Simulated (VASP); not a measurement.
# SiSeS in VASP: a series of runs

The runs below take SiSeS through relaxation of cell and atoms, with PBE, PBEsol, LDA.

Everything below comes from runs of VASP 6.6.1. Logs are shortened: lines on timing, memory, paths and dates and some standing lists are left out, and cuts for length are marked.

### 1 The cell of the first run

The cell holds a slab with vacuum, 3 atoms: a = 2.956 Å, b = 2.956 Å, c = 18.000 Å, α = 90.00°, β = 90.00°, γ = 120.00°.

### 2 Relaxation of cell and atoms, PBE

The input, INCAR:

```
  PREC = Accurate
  ENCUT = 500
  EDIFF = 1E-7
  ISMEAR = -1
  SIGMA = 0.02
  LREAL = False
  LASPH = True
  NELM = 120
  ALGO = Normal
  ISIF = 3
  LWAVE = False
  LCHARG = False
  LDIPOL = True
  IDIPOL = 3
  DIPOL = 0.5 0.5 0.500
  GGA = PE
  IBRION = 2
  NSW = 80
  EDIFFG = -0.005
  GGA_COMPAT = False
  NELMIN = 4
  NELMDL = -8
  LATTICE_CONSTRAINTS = .TRUE. .TRUE. .FALSE.
```

The input, KPOINTS:

```
regular mesh
0
Gamma
  12 12 1
```

The input, POSCAR:

```
SiSeS
1.0
    2.9558113350      0.0000000000      0.0000000000
   -1.4779056675      2.5598077049      0.0000000000
    0.0000000000      0.0000000000     18.0000000000
Si S Se
1 1 1
Direct
    0.3333333333      0.6666666667      0.5000000000
    0.6666666667      0.3333333333      0.5801663617
    0.6666666667      0.3333333333      0.4198336383
```

Potentials or basis: VASP PAW PBE potentials, release 64 (Si, S, Se).

Command:

```bash
$ cat potpaw_PBE.64/Si/POTCAR potpaw_PBE.64/S/POTCAR potpaw_PBE.64/Se/POTCAR > POTCAR
$ mpirun -np 1 vasp_std > vasp.out
```

OUTCAR:

```text
PREC = Accurate
   ENCUT = 500
   EDIFF = 1E-7
   ISMEAR = -1
   LREAL = False
   LASPH = True
   NELM = 120
   ISIF = 3
   GGA = PE
   IBRION = 2
   NSW = 80
   EDIFFG = -0.005
   NELMIN = 4
   NELMDL = -8

 ion  position               nearest neighbor table
   1  0.333  0.667  0.500-   2 2.23   3 2.23   2 2.23   3 2.23   2 2.23   3 2.23
   2  0.667  0.333  0.580-   1 2.23   1 2.23   1 2.23
   3  0.667  0.333  0.420-   1 2.23   1 2.23   1 2.23

  LATTYP: Found a hexagonal cell.
 ALAT       =     2.9558113350
 C/A-ratio  =     6.0896985497

  Lattice vectors:

 A1 = (   2.9558113350,   0.0000000000,   0.0000000000)
 A2 = (  -1.4779056675,   2.5598077049,   0.0000000000)
 A3 = (   0.0000000000,   0.0000000000,  18.0000000000)

Analysis of symmetry for initial positions (statically):
=====================================================================
 Subroutine PRICEL returns:
 Original cell was already a primitive cell.

 Routine SETGRP: Setting up the symmetry group for a
 hexagonal supercell.

 Subroutine GETGRP returns: Found  6 space group operations
 (whereof  6 operations were pure point group operations)
 out of a pool of 24 trial point group operations.

The static configuration has the point symmetry C_3v.

Analysis of symmetry for dynamics (positions and initial velocities):
=====================================================================
 Subroutine PRICEL returns:
 Original cell was already a primitive cell.

 Routine SETGRP: Setting up the symmetry group for a
 hexagonal supercell.

 Subroutine GETGRP returns: Found  6 space group operations
 (whereof  6 operations were pure point group operations)
 out of a pool of 24 trial point group operations.

The dynamic configuration has the point symmetry C_3v.

 Subroutine INISYM returns: Found  6 space group operations
 (whereof  6 operations are pure point group operations),
 and found     1 'primitive' translations

----------------------------------------------------------------------------------------

                                     Primitive cell

  volume of cell :     136.1936

  direct lattice vectors                    reciprocal lattice vectors
     2.955811335  0.000000000  0.000000000     0.338316586  0.195327172  0.000000000
    -1.477905667  2.559807705  0.000000000     0.000000000  0.390654344  0.000000000
     0.000000000  0.000000000 18.000000000     0.000000000  0.000000000  0.055555556

  length of vectors
     2.955811335  2.955811335 18.000000000     0.390654344  0.390654344  0.055555556

  position of ions in fractional coordinates (direct lattice)
     0.333333333  0.666666667  0.500000000
     0.666666667  0.333333333  0.580166362
     0.666666667  0.333333333  0.419833638

  ion indices of the primitive-cell ions
   primitive index   ion index
                 1           1
                 2           2
                 3           3

----------------------------------------------------------------------------------------

 KPOINTS: regular mesh

Automatic generation of k-mesh.
 Grid dimensions read from file:
 generate k-points for:   12   12    1

 Generating k-lattice:

  Cartesian coordinates                     Fractional coordinates (reciprocal lattice)
     0.028193049  0.016277264  0.000000000     0.083333333  0.000000000  0.000000000
     0.000000000  0.032554529  0.000000000     0.000000000  0.083333333  0.000000000
     0.000000000  0.000000000  0.055555556     0.000000000  0.000000000  1.000000000

  Length of vectors
     0.032554529  0.032554529  0.055555556

[... 35 lines left out ...]
   NGX,Y,Z   is equivalent  to a cutoff of  13.50, 13.50, 12.93 a.u.
   NGXF,Y,Z  is equivalent  to a cutoff of  27.00, 27.00, 25.86 a.u.
 SYSTEM =  unknown system
   PREC   = accura    normal or accurate (medium, high low for compatibility)
   ISTART =      0    job   : 0-new  1-cont  2-samecut
   ICHARG =      2    charge: 1-file 2-atom 10-const
   ISPIN  =      1    spin polarized calculation?
   LNONCOLLINEAR =      F non collinear calculations
   LSORBIT =      F    spin-orbit coupling
   LASPH  =      T    aspherical Exc in radial PAW
   ENCUT  =  500.0 eV  36.75 Ry    6.06 a.u.   5.39  5.39 32.82*2*pi/ulx,y,z
   NELM   =    120;   NELMIN=  4; NELMDL= -8     # of ELM steps
   EDIFF  = 0.1E-06   stopping-criterion for ELM
   LREAL  =      F    real-space projection
   EDIFFG = -.5E-02   stopping-criterion for IOM
   NSW    =     80    number of steps for IOM
   IBRION =      2    ionic relax: 0-MD 1-quasi-New 2-CG
   NFREE  =      1    steps in history (QN), initial steepest desc. (CG)
   ISIF   =      3    stress and relaxation
   ISYM   =      2    0-nonsym 1-usesym 2-fastsym
   POTIM  = 0.5000    time-step for ionic-motion
   TEBEG  =    0.0;   TEEND  =   0.0 temperature during run
   PSTRESS=    0.0 pullay stress
   NELECT =      16.0000    total number of electrons
   NUPDOWN=      -1.0000    fix difference up-down
   EMIN   =  10.00;   EMAX   =-10.00  energy-range for DOS
   EFERMI =   0.00;   METHOD = LEGACY
   ISMEAR =    -1;   SIGMA  =   0.02  broadening in eV -4-tet -1-fermi 0-gaus
   EFERMI_NEDOS =   21; number of points for ismear=-14 and -15
   IALGO  =     38    algorithm
   IMIX   =      4    mixing-type and parameters
     AMIX     =   0.40;   BMIX     =  1.00
     AMIX_MAG =   1.60;   BMIX_MAG =  1.00
  volume/ion in A,a.u.               =      45.40       306.36
  Fermi-wavevector in a.u.,A,eV,Ry     =   0.801794  1.515170  8.746820  0.642873
  Thomas-Fermi vector in A             =   1.909349
   LORBIT       =      0    0 simple, 1 ext, 2 COOP (PROOUT), +10 PAW based schemes
   GGA     = PE    functional components
   LHFCALC =     F    Hartree Fock is set to
   AEXX    =    0.0000 exact exchange contribution
   IVDW    =     0    specifies the selected vdW correction
   LEPSILON=     F    determine dielectric tensor
   LRPA    =     F    only Hartree local field effects (RPA)
 conjugate gradient relaxation of ions
 non-spin polarized calculation
  energy-cutoff  :      500.00
  volume of cell :      136.19
 maximum number of plane-waves:      3521
 NGX is ok and might be reduce to    24
   NGX = 11   NGY = 11   NGZ = 65

--------------------------------------- Ionic step        1  -------------------------------------------

 number of electron      15.9999998 magnetization

 Free energy of the ion-electron system (eV)
  ---------------------------------------------------
  ext. energy  EPLUGINS =         0.00000000
  ---------------------------------------------------
  free energy    TOTEN  =       -11.15395361 eV

  energy without entropy =      -11.15286861  energy(sigma->0) =      -11.15341111

------------------------ aborting loop because EDIFF is reached ----------------------------------------

  FORCE on cell =-STRESS in cart. coord.  units (eV):
  Direction    XX          YY          ZZ          XY          YZ          ZX
  --------------------------------------------------------------------------------------
  -------------------------------------------------------------------------------------
  Total       12.3354246     12.3354246     10.7942200      0.0000000     -0.0000000      0.0000000
  in kB      145.1136035    145.1136035    126.9829147      0.0000000     -0.0000000      0.0000000
  external PRESSURE =     139.0700406 kB  Pullay stress =       0.0000000 kB
[... 55 lines left out ...]
  FREE ENERGIE OF THE ION-ELECTRON SYSTEM (eV)
  ---------------------------------------------------
  free  energy   TOTEN  =       -12.5325889386 eV

  energy  without entropy=      -12.5314589912  energy(sigma->0) =      -12.53202396

 dipolmoment           0.000000      0.000000     -0.004771 electrons x Angstroem

--------------------------------------- Ionic step        3  -------------------------------------------

 number of electron      15.9999999 magnetization

------------------------ aborting loop because EDIFF is reached ----------------------------------------
[... 26 lines left out ...]
  FREE ENERGIE OF THE ION-ELECTRON SYSTEM (eV)
  ---------------------------------------------------
  free  energy   TOTEN  =       -12.9739733794 eV

  energy  without entropy=      -12.9719762176  energy(sigma->0) =      -12.97297480

 vacuum level on the upper side and lower side of the slab       (xc-potential included)        -0.007        -0.294

[... ionic steps 4 to 11 ...]

--------------------------------------- Ionic step       12  -------------------------------------------

 number of electron      15.9999999 magnetization

------------------------ aborting loop because EDIFF is reached ----------------------------------------
[... 69 lines left out ...]
--------------------------------------- Ionic step       14  -------------------------------------------

 number of electron      15.9999999 magnetization

 dipolmoment           0.000000      0.000000      0.014878 electrons x Angstroem

 Free energy of the ion-electron system (eV)
  ---------------------------------------------------
  ext. energy  EPLUGINS =         0.00000000
  ---------------------------------------------------
  free energy    TOTEN  =       -12.99299862 eV

  energy without entropy =      -12.99201769  energy(sigma->0) =      -12.99250816

 E-fermi :  -1.5260     XC(G=0):  -3.9233

 val. band max:       -1.5568741762   @ k =   0.4167   0.0000   0.0000
 cond. band min:      -1.4280315245   @ k =   0.4167   0.0833   0.0000
 fundamental gap:      0.1288426516
 Fermi energy:        -1.5260463831

 k-point     1 :       0.0000    0.0000    0.0000
  band No.  band energies     occupation
      1     -17.2873      2.00000
      2     -15.3555      2.00000
      3      -8.7803      2.00000
      4      -4.2113      2.00000
      5      -3.1484      2.00000
      6      -3.1484      2.00000
      7      -1.1589      0.00000
      8      -1.1589      0.00000
      9      -0.2288      0.00000
     10       2.0164      0.00000
     11       2.0164      0.00000
     12       2.6007      0.00000
[... 258 lines left out ...]
      1     -14.7988      2.00000
      2     -13.4782      2.00000
      3     -10.1888      2.00000
      4      -7.8214      2.00000
      5      -6.7372      2.00000
      6      -5.9357      2.00000
      7      -5.3346      2.00000
      8      -2.2124      2.00000
      9      -0.7098      0.00000
     10       0.4658      0.00000
     11       4.0143      0.00000
     12       5.1571      0.00000

------------------------ aborting loop because EDIFF is reached ----------------------------------------

 vacuum level on the upper side and lower side of the slab       (xc-potential included)         0.016        -0.220

  FORCE on cell =-STRESS in cart. coord.  units (eV):
  Direction    XX          YY          ZZ          XY          YZ          ZX
  --------------------------------------------------------------------------------------
  -------------------------------------------------------------------------------------
  Total        0.0080276      0.0080276     -0.0049731      0.0000000      0.0000000     -0.0000000
  in kB        0.0739136      0.0739136     -0.0457897      0.0000000      0.0000000     -0.0000000
  external PRESSURE =       0.0340125 kB  Pullay stress =       0.0000000 kB
[... 18 lines left out ...]
  FREE ENERGIE OF THE ION-ELECTRON SYSTEM (eV)
  ---------------------------------------------------
  free  energy   TOTEN  =       -12.9929986219 eV

  energy  without entropy=      -12.9920176926  energy(sigma->0) =      -12.99250816

 reached required accuracy - stopping structural energy minimisation

 vacuum level on the upper side and lower side of the slab         3.751         3.500
```

It took 8 min on 1 thread of AMD EPYC 7R13 (Zen 3), shared host; peak memory 0.26 GiB.

Results:

```
Free energy                           : -12.9930 eV
Relaxed cell                          : a = 3.341 Å, b = 3.341 Å, c = 18.000 Å, α = 90.00°, β = 90.00°, γ = 120.00°
Space group after relaxing (to 0.1 Å) : P3m1 (No. 156)
Energy gained by relaxing             : 613.0 meV/atom
Ionic steps                           : 14
Largest force after relaxing          : 0.003 eV/Å
Band gap on the k mesh                : zero (bands 8 and 9 overlap by 0.63 eV)
```

Forces on the atoms (eV/Å):
```
Si   0.000  0.000 -0.001
S    0.000  0.000  0.003
Se   0.000  0.000 -0.002
```

Step by step:
| step | energy change (eV) | largest force (eV/Å) | pressure (GPa) | volume (Å³) |
| --- | --- | --- | --- | --- |
| 1 | 0.0000 | 5.5364 | 13.91 | 136.19 |
| 2 | -1.3786 | 1.2840 | -3.02 | 195.58 |
| 3 | -1.8200 | 0.3240 | 0.23 | 170.21 |
| 4 | -1.8200 | 0.3603 | 0.08 | 170.92 |
| 5 | -1.8248 | 0.1921 | -0.14 | 171.80 |
| 6 | -1.8250 | 0.2205 | -0.19 | 172.01 |
| 7 | -1.8293 | 0.2735 | -0.12 | 172.37 |
| 8 | -1.8364 | 0.2862 | 0.11 | 173.44 |
| 9 | -1.8371 | 0.1803 | 0.01 | 173.03 |
| 10 | -1.8375 | 0.1656 | 0.04 | 173.19 |
| 11 | -1.8379 | 0.1468 | 0.00 | 174.74 |
| 12 | -1.8387 | 0.1118 | 0.02 | 174.04 |
| 13 | -1.8390 | 0.0227 | 0.00 | 174.00 |
| 14 | -1.8390 | 0.0033 | 0.00 | 174.01 |

Final structure:
```
Si S Se
1.0
     3.34106    0.00000    0.00000
    -1.67053    2.89344    0.00000
     0.00000    0.00000   18.00000
Si S Se
1 1 1
Direct
  0.33333 0.66667 0.50368
  0.66667 0.33333 0.58296
  0.66667 0.33333 0.41337
```

Caveat: the volume moved by over 15 % at a fixed basis, so the end points are rough; the relaxation moved the vacuum too, so the length across it says nothing of the material.

### 3 Relaxation of cell and atoms, PBEsol

This run uses another cell than the first one.

The input, INCAR:

```
ALGO = Normal
DIPOL = 0.5 0.5 0.304
EDIFF = 1E-7
EDIFFG = -0.005
ENCUT = 500
GGA = PS
GGA_COMPAT = F
IBRION = 2
IDIPOL = 3
ISIF = 3
ISMEAR = -1
LASPH = T
LATTICE_CONSTRAINTS = .TRUE. .TRUE. .FALSE.
LCHARG = F
LDIPOL = T
LREAL = F
LWAVE = F
NELM = 120
NELMDL = -8
NELMIN = 4
NSW = 80
PREC = Accurate
SIGMA = 0.02
```

The input, KPOINTS:

```
k-points
0
Gamma
  12 12 1
```

The input, POSCAR:

```
SiSeS
1.0
    3.3417090241      0.0000000000      0.0000000000
   -1.6708545120      2.8940049069      0.0000000000
    0.0000000000      0.0000000000     29.5719780424
Si S Se
1 1 1
Direct
    0.3333333333      0.6666666667      0.3065302521
    0.6666666667      0.3333333333      0.3548648369
    0.6666666667      0.3333333333      0.2516314242
```

Potentials or basis: VASP PAW PBE potentials, release 64 (Si, S, Se).

Command:

```bash
$ cat potpaw_PBE.64/Si/POTCAR potpaw_PBE.64/S/POTCAR potpaw_PBE.64/Se/POTCAR > POTCAR
$ mpirun -np 1 vasp_std > vasp.out
```

Run time: 5.8 min. Hardware: 1 thread of AMD EPYC 7R13 (Zen 3), shared host; peak memory 0.38 GiB.

The run converged. Its results:

| Item | Value |
| --- | --- |
| Free energy | -14.1133 eV |
| Relaxed cell | a = 3.300 Å, b = 3.300 Å, c = 29.572 Å, α = 90.00°, β = 90.00°, γ = 120.00° |
| Space group after relaxing (to 0.1 Å) | P3m1 (No. 156) |
| Energy gained by relaxing | 4.9 meV/atom |
| Ionic steps | 7 |
| Band gap on the k mesh | zero (bands 8 and 9 overlap by 0.75 eV) |

Step by step:
```tsv
step	energy change (eV)	largest force (eV/Å)	pressure (GPa)	volume (Å³)
1	0.0000	0.1656	-0.49	285.99
2	-0.0128	0.0580	0.18	276.29
3	-0.0146	0.0336	-0.01	278.79
4	-0.0146	0.0365	-0.02	278.93
5	-0.0147	0.0101	-0.01	279.00
6	-0.0147	0.0102	-0.01	279.00
7	-0.0147	0.0011	0.00	278.88
```

Final structure:
```
Si S Se
1.0
     3.29989    0.00000    0.00000
    -1.64995    2.85779    0.00000
     0.00000    0.00000   29.57198
Si S Se
1 1 1
Direct
  0.33333 0.66667 0.30655
  0.66667 0.33333 0.35461
  0.66667 0.33333 0.25187
```

Levels at points of the mesh, in eV from the Fermi level:
| k point | band 6 | band 7 | band 8 | band 9 | band 10 | band 11 |
| --- | --- | --- | --- | --- | --- | --- |
| (0.00, 0.00, 0.00) | -1.58 | 0.46 | 0.46 | 1.48 | 3.62 | 3.62 |
| (0.50, 0.00, 0.00) | -3.40 | -1.17 | -1.03 | -0.29 | 1.24 | 3.62 |

Caveat: the relaxation moved the vacuum too, so the length across it says nothing of the material; the PAW data sets were made with another functional, which shifts forces and pressure a little.

[end of part 1 of 2]

The gap in the log of VASP goes by the Fermi energy; the results here count the filled bands.